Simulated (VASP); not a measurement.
A run of VASP 6.6.1:

Contents of INCAR:

```
SYSTEM = CuAu
PREC = Accurate
ENCUT = 600
EDIFF = 1E-6
ISMEAR = 0
SIGMA = 0.25
LREAL = .False.
LASPH = .True.
NELM = 120
ALGO = Normal
ISIF = 2
LWAVE = .False.
LCHARG = .False.
GGA = CA
NBANDS = 18
GGA_COMPAT = .False.
```

KPOINTS

```
Automatic mesh
0
Gamma
  10 10 8
  0 0 0
```

File POSCAR:

```
CuAu
1.0
    2.8107490000      0.0000000000      0.0000000000
    0.0000000000      2.8107490000      0.0000000000
    0.0000000000      0.0000000000      3.6850000000
Cu Au
1 1
Direct
    0.5000000000      0.5000000000      0.5000000000
    0.0000000000      0.0000000000      0.0000000000
```

Potentials or basis: VASP PAW LDA potentials, release 64 (Cu, Au).

Launch:

```sh
$ cat potpaw_LDA.64/Cu/POTCAR potpaw_LDA.64/Au/POTCAR > POTCAR
$ mpirun -np 1 vasp_std > vasp.out
```

Hardware: 1 thread of Intel Xeon 8481C, on a shared host.

Q: Estimate the wall time of this run.

A: It took 35 s on 1 thread of Intel Xeon 8481C, on a shared host, peak memory 0.19 GiB. Counts: scf iterations 13, k points 105.
